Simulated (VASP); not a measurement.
Si (a cell with a defect), 17 atoms in the cell. The cell holds a defect, 17 atoms: a = 7.679 Å, b = 7.679 Å, c = 7.679 Å, α = 60.00°, β = 60.00°, γ = 60.00°. 

| Item | Value |
| --- | --- |
| Program | VASP 6.6.1 |
| Task | single point |
| Functional | PBE |
| Potentials or basis | VASP PAW PBE potentials, release 64 (Si) |
| Cutoff | 520 eV |
| k mesh | 2 × 2 × 2 |
| Occupations | gaussian, width 0.02 eV |
| Spin | no spin polarisation |
| Dipole correction | no |
| Further INCAR settings | LREAL = Auto; ALGO = Normal; EDIFF = 1e-06; NBANDS = 48 |

Potentials or basis: VASP PAW PBE potentials, release 64 (Si).

Run with:

```bash
$ cat potpaw_PBE.64/Si/POTCAR > POTCAR
$ mpirun -np 1 vasp_std > vasp.out
```

Hardware: 1 thread of Intel(R) Xeon(R) Platinum 8175M CPU @ 2.50GHz (Skylake/Cascade Lake), with other jobs on the host.

Q: Estimate the wall time of this run.

A: Wall time 3.9 min on 1 thread of Intel(R) Xeon(R) Platinum 8175M CPU @ 2.50GHz (Skylake/Cascade Lake), on a shared host, peak memory 0.47 GiB. Counts: scf iterations 14, k points 8.
